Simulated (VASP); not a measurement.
# Mo3W (Pm-3n) in VASP: relaxation of cell and atoms with PBE

Aim: the relaxation of cell and atoms of Mo3W with PBE.

Everything below comes from runs of VASP 6.6.1. Logs are shortened: lines on timing, memory, paths and dates and some standing lists are left out, and cuts for length are marked.

## (1) The cell of the first run

It takes space group Pm-3n (No. 223, cubic). The conventional cell has a = 5.312 Å, b = 5.312 Å, c = 5.312 Å, α = 90.00°, β = 90.00°, γ = 90.00°. Mo (site symmetry -4m2) has 10 Mo at 2.66 to 3.25 Å and 4 W at 2.97 Å within 3.5 Å. W (site symmetry m-3) has 12 Mo at 2.97 Å within 3.9 Å.

The cell was built from a structure type or drawn by symmetry, and may not be a known phase.

## (2) Relaxation of cell and atoms, PBE

INCAR

```
PREC = Accurate
ENCUT = 500
EDIFF = 1E-7
ISMEAR = 0
SIGMA = 0.2
LREAL = False
LASPH = True
NELM = 120
ALGO = Normal
ISIF = 3
LWAVE = False
LCHARG = False
GGA = PE
IBRION = 2
NSW = 36
EDIFFG = -0.08
GGA_COMPAT = False
NELMIN = 4
```

KPOINTS

```
Automatic mesh
0
Gamma
  3 3 3
```

POSCAR

```
Mo3W
1.0
    5.3124440800      0.0000000000      0.0000000000
    0.0000000000      5.3124440800      0.0000000000
    0.0000000000      0.0000000000      5.3124440800
Mo W
6 2
Direct
    0.2500000000      0.0000000000      0.5000000000
    0.5000000000      0.7500000000      0.0000000000
    0.7500000000      0.0000000000      0.5000000000
    0.5000000000      0.2500000000      0.0000000000
    0.0000000000      0.5000000000      0.7500000000
    0.0000000000      0.5000000000      0.2500000000
    0.0000000000      0.0000000000      0.0000000000
    0.5000000000      0.5000000000      0.5000000000
```

Potentials or basis: VASP PAW PBE potentials, release 64 (Mo_sv, W_sv).

Command:

```bash
> cat potpaw_PBE.64/Mo_sv/POTCAR potpaw_PBE.64/W_sv/POTCAR > POTCAR
> mpirun -np 1 vasp_std > vasp.out
```

OUTCAR:

```text
PREC = Accurate
   ENCUT = 500
   EDIFF = 1E-7
   ISMEAR = 0
   LREAL = False
   LASPH = True
   NELM = 120
   ISIF = 3
   GGA = PE
   IBRION = 2
   NSW = 36
   EDIFFG = -0.08
   NELMIN = 4

 ion  position               nearest neighbor table
   1  0.250  0.000  0.500-   3 2.66   3 2.66   8 2.97   7 2.97   8 2.97   7 2.97   4 3.25   2 3.25
                             4 3.25   5 3.25   5 3.25   6 3.25   6 3.25   2 3.25
   2  0.500  0.750  0.000-   4 2.66   4 2.66   8 2.97   8 2.97   7 2.97   7 2.97   1 3.25   1 3.25
                             3 3.25   5 3.25   6 3.25   5 3.25   6 3.25   3 3.25
   3  0.750  0.000  0.500-   1 2.66   1 2.66   8 2.97   7 2.97   8 2.97   7 2.97   4 3.25   2 3.25
                             4 3.25   5 3.25   5 3.25   6 3.25   6 3.25   2 3.25
   4  0.500  0.250  0.000-   2 2.66   2 2.66   8 2.97   8 2.97   7 2.97   7 2.97   3 3.25   1 3.25
                             3 3.25   5 3.25   6 3.25   5 3.25   6 3.25   1 3.25
   5  0.000  0.500  0.750-   6 2.66   6 2.66   8 2.97   7 2.97   7 2.97   8 2.97   3 3.25   4 3.25
                             1 3.25   3 3.25   1 3.25   2 3.25   4 3.25   2 3.25
   6  0.000  0.500  0.250-   5 2.66   5 2.66   8 2.97   7 2.97   7 2.97   8 2.97   3 3.25   4 3.25
                             1 3.25   3 3.25   1 3.25   2 3.25   4 3.25   2 3.25
   7  0.000  0.000  0.000-   1 2.97   2 2.97   3 2.97   4 2.97   5 2.97   6 2.97   1 2.97   3 2.97
                             5 2.97   6 2.97   2 2.97   4 2.97
   8  0.500  0.500  0.500-   1 2.97   2 2.97   3 2.97   4 2.97   5 2.97   6 2.97   2 2.97   4 2.97
                             1 2.97   3 2.97   5 2.97   6 2.97

  LATTYP: Found a simple cubic cell.
 ALAT       =     5.3124440800

  Lattice vectors:

 A1 = (   5.3124440800,   0.0000000000,   0.0000000000)
 A2 = (   0.0000000000,   5.3124440800,   0.0000000000)
 A3 = (   0.0000000000,   0.0000000000,   5.3124440800)

Analysis of symmetry for initial positions (statically):
=====================================================================
 Subroutine PRICEL returns:
 Original cell was already a primitive cell.

 Routine SETGRP: Setting up the symmetry group for a
 simple cubic supercell.

 Subroutine GETGRP returns: Found 48 space group operations
 (whereof 24 operations were pure point group operations)
 out of a pool of 48 trial point group operations.

The static configuration has the point symmetry T_h .
 The point group associated with its full space group is O_h .

Analysis of symmetry for dynamics (positions and initial velocities):
=====================================================================
 Subroutine PRICEL returns:
 Original cell was already a primitive cell.

 Routine SETGRP: Setting up the symmetry group for a
 simple cubic supercell.

 Subroutine GETGRP returns: Found 48 space group operations
 (whereof 24 operations were pure point group operations)
 out of a pool of 48 trial point group operations.

The dynamic configuration has the point symmetry T_h .
 The point group associated with its full space group is O_h .

 Subroutine INISYM returns: Found 48 space group operations
 (whereof 24 operations are pure point group operations),
 and found     1 'primitive' translations

----------------------------------------------------------------------------------------

                                     Primitive cell

  volume of cell :     149.9281

  direct lattice vectors                    reciprocal lattice vectors
     5.312444080  0.000000000  0.000000000     0.188237276  0.000000000  0.000000000
     0.000000000  5.312444080  0.000000000     0.000000000  0.188237276  0.000000000
     0.000000000  0.000000000  5.312444080     0.000000000  0.000000000  0.188237276

  length of vectors
     5.312444080  5.312444080  5.312444080     0.188237276  0.188237276  0.188237276

  position of ions in fractional coordinates (direct lattice)
     0.250000000  0.000000000  0.500000000
     0.500000000  0.750000000  0.000000000
     0.750000000  0.000000000  0.500000000
     0.500000000  0.250000000  0.000000000
     0.000000000  0.500000000  0.750000000
     0.000000000  0.500000000  0.250000000
     0.000000000  0.000000000  0.000000000
     0.500000000  0.500000000  0.500000000

  ion indices of the primitive-cell ions
   primitive index   ion index
                 1           1
                 2           2
                 3           3
                 4           4
                 5           5
                 6           6
                 7           7
                 8           8

----------------------------------------------------------------------------------------

 KPOINTS: Automatic mesh

Automatic generation of k-mesh.
 Grid dimensions read from file:
 generate k-points for:    3    3    3

 Generating k-lattice:

  Cartesian coordinates                     Fractional coordinates (reciprocal lattice)
     0.062745759  0.000000000  0.000000000     0.333333333  0.000000000  0.000000000
     0.000000000  0.062745759  0.000000000     0.000000000  0.333333333  0.000000000
     0.000000000  0.000000000  0.062745759     0.000000000  0.000000000  0.333333333

  Length of vectors
     0.062745759  0.062745759  0.062745759

  Shift w.r.t. Gamma in fractional coordinates (k-lattice)
     0.000000000  0.000000000  0.000000000

 Subroutine IBZKPT returns following result:
 ===========================================

 Found      4 irreducible k-points:

 Following reciprocal coordinates:
            Coordinates               Weight
  0.000000  0.000000  0.000000      1.000000
  0.333333  0.000000  0.000000      6.000000
  0.333333  0.333333  0.000000     12.000000
  0.333333  0.333333  0.333333      8.000000
   k-points           NKPTS =      4   k-points in BZ     NKDIM =      4   number of bands    NBANDS=     67
   number of dos      NEDOS =    301   number of ions     NIONS =      8
   total plane-waves  NPLWV =  64000
   dimension x,y,z NGX =    40 NGY =   40 NGZ =   40
   dimension x,y,z NGXF=    80 NGYF=   80 NGZF=   80
   ions per type =               6   2
   NGX,Y,Z   is equivalent  to a cutoff of  12.52, 12.52, 12.52 a.u.
   NGXF,Y,Z  is equivalent  to a cutoff of  25.03, 25.03, 25.03 a.u.
 SYSTEM =  unknown system
   PREC   = accura    normal or accurate (medium, high low for compatibility)
   ISTART =      0    job   : 0-new  1-cont  2-samecut
   ICHARG =      2    charge: 1-file 2-atom 10-const
   ISPIN  =      1    spin polarized calculation?
   LNONCOLLINEAR =      F non collinear calculations
   LSORBIT =      F    spin-orbit coupling
   LASPH  =      T    aspherical Exc in radial PAW
   ENCUT  =  500.0 eV  36.75 Ry    6.06 a.u.   9.69  9.69  9.69*2*pi/ulx,y,z
   NELM   =    120;   NELMIN=  4; NELMDL= -5     # of ELM steps
   EDIFF  = 0.1E-06   stopping-criterion for ELM
   LREAL  =      F    real-space projection
   EDIFFG = -.8E-01   stopping-criterion for IOM
   NSW    =     36    number of steps for IOM
   IBRION =      2    ionic relax: 0-MD 1-quasi-New 2-CG
   NFREE  =      1    steps in history (QN), initial steepest desc. (CG)
   ISIF   =      3    stress and relaxation
   ISYM   =      2    0-nonsym 1-usesym 2-fastsym
   POTIM  = 0.5000    time-step for ionic-motion
   TEBEG  =    0.0;   TEEND  =   0.0 temperature during run
   PSTRESS=    0.0 pullay stress
   NELECT =     112.0000    total number of electrons
   NUPDOWN=      -1.0000    fix difference up-down
   EMIN   =  10.00;   EMAX   =-10.00  energy-range for DOS
   EFERMI =   0.00;   METHOD = LEGACY
   ISMEAR =     0;   SIGMA  =   0.20  broadening in eV -4-tet -1-fermi 0-gaus
   EFERMI_NEDOS =   21; number of points for ismear=-14 and -15
   IALGO  =     38    algorithm
   IMIX   =      4    mixing-type and parameters
     AMIX     =   0.40;   BMIX     =  1.00
     AMIX_MAG =   1.60;   BMIX_MAG =  1.00
  volume/ion in A,a.u.               =      18.74       126.47
  Fermi-wavevector in a.u.,A,eV,Ry     =   1.485433  2.807062 30.021417  2.206512
  Thomas-Fermi vector in A             =   2.598846
   LORBIT       =      0    0 simple, 1 ext, 2 COOP (PROOUT), +10 PAW based schemes
   GGA     = PE    functional components
   LHFCALC =     F    Hartree Fock is set to
   AEXX    =    0.0000 exact exchange contribution
   IVDW    =     0    specifies the selected vdW correction
   LEPSILON=     F    determine dielectric tensor
   LRPA    =     F    only Hartree local field effects (RPA)
 conjugate gradient relaxation of ions
 non-spin polarized calculation
 Gauss-broadening in eV      SIGMA  =   0.20
  energy-cutoff  :      500.00
  volume of cell :      149.93
 maximum number of plane-waves:      3824
 NGX is ok and might be reduce to    40
   NGX = 19   NGY = 19   NGZ = 19

--------------------------------------- Ionic step        1  -------------------------------------------

 number of electron     112.0000033 magnetization

 Free energy of the ion-electron system (eV)
  ---------------------------------------------------
  ext. energy  EPLUGINS =         0.00000000
  ---------------------------------------------------
  free energy    TOTEN  =       -88.86105950 eV

  energy without entropy =      -88.70650422  energy(sigma->0) =      -88.78378186

 E-fermi :   9.4149     XC(G=0): -12.4620

 val. band max:        9.2962302233   @ k =   0.3333   0.0000   0.0000
 cond. band min:       9.4545834132   @ k =   0.3333   0.3333   0.0000
 fundamental gap:      0.1583531898
 Fermi energy:         9.4149141317

 k-point     1 :       0.0000    0.0000    0.0000
  band No.  band energies     occupation
      1     -64.5016      2.00000
      2     -64.5015      2.00000
      3     -51.6235      2.00000
      4     -51.5866      2.00000
      5     -51.5866      2.00000
      6     -51.4511      2.00000
[... 434 lines left out ...]
  energy  without entropy=      -90.8346414145  energy(sigma->0) =      -90.91418040

--------------------------------------- Ionic step        5  -------------------------------------------

 number of electron     112.0000024 magnetization

 Free energy of the ion-electron system (eV)
  ---------------------------------------------------
  ext. energy  EPLUGINS =         0.00000000
  ---------------------------------------------------
  free energy    TOTEN  =       -91.00189829 eV

  energy without entropy =      -90.84269134  energy(sigma->0) =      -90.92229482

 E-fermi :  11.5244     XC(G=0): -13.2839

 val. band max:       11.3785697565   @ k =   0.3333   0.3333   0.3333
 cond. band min:      11.5560480950   @ k =   0.3333   0.3333   0.0000
 fundamental gap:      0.1774783385
 Fermi energy:        11.5243846511

 k-point     1 :       0.0000    0.0000    0.0000
  band No.  band energies     occupation
      1     -62.0508      2.00000
      2     -62.0503      2.00000
      3     -49.3719      2.00000
      4     -49.2978      2.00000
      5     -49.2978      2.00000
      6     -49.0629      2.00000
[... 304 lines left out ...]
  FREE ENERGIE OF THE ION-ELECTRON SYSTEM (eV)
  ---------------------------------------------------
  free  energy   TOTEN  =       -91.0018982948 eV

  energy  without entropy=      -90.8426913390  energy(sigma->0) =      -90.92229482

 reached required accuracy - stopping structural energy minimisation
```

It took 1.9 min on 1 thread of AMD EPYC 9R45 (Zen 5), shared host; peak memory 0.23 GiB.

Results:

| Quantity | Value |
| --- | --- |
| Free energy | -91.0019 eV |
| Relaxed volume | 16.12 Å³/atom |
| Relaxed cell | a = 5.052 Å, b = 5.052 Å, c = 5.052 Å, α = 90.00°, β = 90.00°, γ = 90.00° |
| Space group after relaxing (to 0.1 Å) | Pm-3n (No. 223) |
| Pressure after relaxing | 0.0 GPa |
| Band gap on the k mesh | zero (bands 56 and 57 overlap by 0.29 eV) |

Final structure:
```cif
data_structure
_symmetry_space_group_name_H-M 'P 1'
_symmetry_Int_Tables_number 1
_cell_length_a 5.0522
_cell_length_b 5.0522
_cell_length_c 5.0522
_cell_angle_alpha 90.000
_cell_angle_beta 90.000
_cell_angle_gamma 90.000
_cell_volume 128.96
loop_
_atom_site_label
_atom_site_type_symbol
_atom_site_fract_x
_atom_site_fract_y
_atom_site_fract_z
_atom_site_occupancy
Mo1 Mo 0.25000 0.00000 0.50000 1
Mo2 Mo 0.50000 0.75000 0.00000 1
Mo3 Mo 0.75000 0.00000 0.50000 1
Mo4 Mo 0.50000 0.25000 0.00000 1
Mo5 Mo 0.00000 0.50000 0.75000 1
Mo6 Mo 0.00000 0.50000 0.25000 1
W1 W 0.00000 0.00000 0.00000 1
W2 W 0.50000 0.50000 0.50000 1
```

Levels at points of the mesh, in eV from the Fermi level:
```tsv
k point	band 54	band 55	band 56	band 57	band 58	band 59
(0.00, 0.00, 0.00)	-1.03	-0.25	-0.25	-0.25	1.29	1.29
```

Caveat: the k points lie up to 0.41 Å⁻¹ apart in the final cell; spin-orbit coupling is left out, which moves the levels of the heavy elements.
